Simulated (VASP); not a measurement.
# Cr (Fmmm) in VASP: single point with PBEsol

Aim: the single point of Cr with PBEsol.

Program: VASP 6.6.1. These are calculated values, not measurements. Logs are shortened: lines on timing, memory, paths and dates and some standing lists are left out, and cuts for length are marked.

## (1) The cell of the first run

Symmetry: Fmmm, No. 69, orthorhombic system. Conventional cell: a = 2.812 Å, b = 3.957 Å, c = 4.010 Å, α = 90.00°, β = 90.00°, γ = 90.00°. Within 3.2 Å of Cr (site symmetry mmm) lie 14 Cr at 2.43 to 2.82 Å.

## (2) Single point, PBEsol

Input file INCAR:

```
SYSTEM = Cr
PREC     = Accurate       ! precision mode
ENCUT    = 520            ! plane-wave cutoff, eV
EDIFF    = 1E-7           ! SCF threshold, eV
ISMEAR   = 1              ! smearing method
SIGMA    = 0.0409         ! smearing width, eV
LREAL    = .FALSE.        ! projectors in reciprocal space
LASPH    = .TRUE.         ! aspherical terms in the spheres
NELM     = 60             ! most SCF steps
ALGO     = Normal         ! electronic algorithm
ISIF     = 2              ! what is computed and relaxed
LWAVE    = .FALSE.        ! write WAVECAR
LCHARG   = .FALSE.        ! write CHGCAR
GGA      = PS             ! functional
NBANDS   = 19             ! bands
ISYM     = 0
```

Input file KPOINTS:

```
regular mesh
0
G
  8 8 5
  0 0 0
```

Input file POSCAR:

```
Cr
1.0
    1.4059372231      2.0050367294     -0.0000000290
   -1.4059362905      2.0050361910     -0.0000000238
   -0.0000000080     -0.0000000477      3.9574876185
Cr
2
Direct
    0.2504234167      0.2493785471      0.2502705250
    0.7504235733      0.7493784113      0.7502705478
```

Potentials or basis: VASP PAW PBE potentials, release 64 (Cr_pv).

Started as:

```bash
> cat potpaw_PBE.64/Cr_pv/POTCAR > POTCAR
> mpirun -np 1 vasp_std > vasp.out
```

OUTCAR:

```text
SYSTEM = Cr
   PREC = Accurate
   ENCUT = 520
   EDIFF = 1E-7
   ISMEAR = 1
   LREAL = .FALSE.
   LASPH = .TRUE.
   NELM = 60
   ISIF = 2
   GGA = PS
   ISYM = 0

 ion  position               nearest neighbor table
   1  0.250  0.249  0.250-   2 2.43   2 2.43   2 2.43   2 2.43   2 2.82   2 2.82   2 2.82   2 2.82

   2  0.750  0.749  0.750-   1 2.43   1 2.43   1 2.43   1 2.43   1 2.82   1 2.82   1 2.82   1 2.82

IMPORTANT INFORMATION: All symmetrisations will be switched off!
NOSYMM: (Re-)initialisation of all symmetry stuff for point group C_1.

----------------------------------------------------------------------------------------

                                     Primitive cell

  volume of cell :      22.3120

  direct lattice vectors                    reciprocal lattice vectors
     1.405937223  2.005036729 -0.000000029     0.355634726  0.249371941  0.000000004
    -1.405936290  2.005036191 -0.000000024    -0.355634821  0.249372107  0.000000002
    -0.000000008 -0.000000048  3.957487619     0.000000000  0.000000003  0.252685566

  length of vectors
     2.448842943  2.448841967  3.957487619     0.434352879  0.434353052  0.252685566

  position of ions in fractional coordinates (direct lattice)
     0.250423417  0.249378547  0.250270525
     0.750423573  0.749378411  0.750270548

  ion indices of the primitive-cell ions
   primitive index   ion index
                 1           1
                 2           2

----------------------------------------------------------------------------------------

 KPOINTS: regular mesh

Automatic generation of k-mesh.
 Grid dimensions read from file:
 generate k-points for:    8    8    5

 Generating k-lattice:

  Cartesian coordinates                     Fractional coordinates (reciprocal lattice)
     0.044454341  0.031171493  0.000000000     0.125000000 -0.000000000  0.000000000
    -0.044454353  0.031171513  0.000000000     0.000000000  0.125000000 -0.000000000
     0.000000000  0.000000001  0.050537113     0.000000000  0.000000000  0.200000000

  Length of vectors
     0.054294110  0.054294131  0.050537113

  Shift w.r.t. Gamma in fractional coordinates (k-lattice)
     0.000000000  0.000000000  0.000000000

 Subroutine IBZKPT returns following result:
 ===========================================

 Found    162 irreducible k-points:

 Following reciprocal coordinates:
[... 34 lines left out ...]
 SYSTEM =  Cr
   PREC   = accura    normal or accurate (medium, high low for compatibility)
   ISTART =      0    job   : 0-new  1-cont  2-samecut
   ICHARG =      2    charge: 1-file 2-atom 10-const
   ISPIN  =      1    spin polarized calculation?
   LNONCOLLINEAR =      F non collinear calculations
   LSORBIT =      F    spin-orbit coupling
   LASPH  =      T    aspherical Exc in radial PAW
   ENCUT  =  520.0 eV  38.22 Ry    6.18 a.u.   4.55  4.55  7.36*2*pi/ulx,y,z
   NELM   =     60;   NELMIN=  2; NELMDL= -5     # of ELM steps
   EDIFF  = 0.1E-06   stopping-criterion for ELM
   LREAL  =      F    real-space projection
   EDIFFG = 0.1E-05   stopping-criterion for IOM
   NSW    =      0    number of steps for IOM
   IBRION =     -1    ionic relax: 0-MD 1-quasi-New 2-CG
   NFREE  =      0    steps in history (QN), initial steepest desc. (CG)
   ISIF   =      2    stress and relaxation
   ISYM   =      0    0-nonsym 1-usesym 2-fastsym
   POTIM  = 0.5000    time-step for ionic-motion
   TEBEG  =    0.0;   TEEND  =   0.0 temperature during run
   PSTRESS=    0.0 pullay stress
   NELECT =      24.0000    total number of electrons
   NUPDOWN=      -1.0000    fix difference up-down
   EMIN   =  10.00;   EMAX   =-10.00  energy-range for DOS
   EFERMI =   0.00;   METHOD = LEGACY
   ISMEAR =     1;   SIGMA  =   0.04  broadening in eV -4-tet -1-fermi 0-gaus
   EFERMI_NEDOS =   21; number of points for ismear=-14 and -15
   IALGO  =     38    algorithm
   IMIX   =      4    mixing-type and parameters
     AMIX     =   0.40;   BMIX     =  1.00
     AMIX_MAG =   1.60;   BMIX_MAG =  1.00
  volume/ion in A,a.u.               =      11.16        75.28
  Fermi-wavevector in a.u.,A,eV,Ry     =   1.677385  3.169798 38.281621  2.813620
  Thomas-Fermi vector in A             =   2.761660
   LORBIT       =      0    0 simple, 1 ext, 2 COOP (PROOUT), +10 PAW based schemes
   GGA     = PS    functional components
   LHFCALC =     F    Hartree Fock is set to
   AEXX    =    0.0000 exact exchange contribution
   IVDW    =     0    specifies the selected vdW correction
   LEPSILON=     F    determine dielectric tensor
   LRPA    =     F    only Hartree local field effects (RPA)
 non-spin polarized calculation
 Methfessel and Paxton  Order N= 1 SIGMA  =   0.04
  energy-cutoff  :      520.00
  volume of cell :       22.31
 maximum number of plane-waves:       617
   NGX =  9   NGY =  9   NGZ = 15

 number of electron      23.9999985 magnetization

 Free energy of the ion-electron system (eV)
  ---------------------------------------------------
  ext. energy  EPLUGINS =         0.00000000
  ---------------------------------------------------
  free energy    TOTEN  =       -20.48807885 eV

  energy without entropy =      -20.48780895  energy(sigma->0) =      -20.48798888

 E-fermi :  11.2771     XC(G=0): -14.0418

 val. band max:       11.1823698250   @ k =   0.2500   0.2500   0.4000
 cond. band min:      11.2788780250   @ k =  -0.1250  -0.2500  -0.4000
 fundamental gap:      0.0965082000
 Fermi energy:        11.2771479539

 k-point     1 :       0.0000    0.0000    0.0000
  band No.  band energies     occupation
      1     -32.2876      2.00000
      2     -31.5704      2.00000
      3     -31.2306      2.00000
      4     -31.2282      2.00000
      5     -31.2271      2.00000
      6     -31.2245      2.00000
[... 505 lines left out ...]
      6     -31.2706      2.00000
[... 11 lines left out ...]
     18      18.3992      0.00000
     19      18.4003      0.00000

 [... further k-points ...]
[... 5 lines left out ...]
  --------------------------------------------------------------------------------------
  -------------------------------------------------------------------------------------
  Total       -0.0656232     -0.0751070     -0.0847470      0.0000106     -0.0000139      0.0000093
  in kB       -4.7122745     -5.3932827     -6.0855126      0.0007597     -0.0009976      0.0006696
  external PRESSURE =      -5.3970233 kB  Pullay stress =       0.0000000 kB

 VOLUME and BASIS-vectors are now :
 -----------------------------------------------------------------------------
  energy-cutoff  :      520.00
  volume of cell :       22.31
      direct lattice vectors                 reciprocal lattice vectors
     1.405937223  2.005036729 -0.000000029     0.355634726  0.249371941  0.000000004
    -1.405936290  2.005036191 -0.000000024    -0.355634821  0.249372107  0.000000002
    -0.000000008 -0.000000048  3.957487619     0.000000000  0.000000003  0.252685566

 POSITION                                       TOTAL-FORCE (eV/Angst)
 -----------------------------------------------------------------------------------
      0.00147      1.00212      0.99044         0.000002     -0.000001     -0.000003
      0.00147      3.00716      2.96919        -0.000002      0.000001      0.000003
 -----------------------------------------------------------------------------------
    total drift:                                0.000196     -0.000037     -0.000012

  FREE ENERGIE OF THE ION-ELECTRON SYSTEM (eV)
  ---------------------------------------------------
  free  energy   TOTEN  =       -20.4880788480 eV

  energy  without entropy=      -20.4878089525  energy(sigma->0) =      -20.48798888
```

It took 52 s on 1 thread of Intel Xeon Platinum 8259CL at 2.50GHz (Skylake/Cascade Lake), shared host; peak memory 0.17 GiB.

Results:

- Free energy: -20.4881 eV
- Pressure: -0.5 GPa
- Band gap on the k mesh: zero (bands 12 and 13 overlap by 1.72 eV)

Caveat: the PAW data sets were made with another functional, which shifts forces and pressure a little; the run has no spin polarisation.

The gap in the log of VASP goes by the Fermi energy; the results here count the filled bands.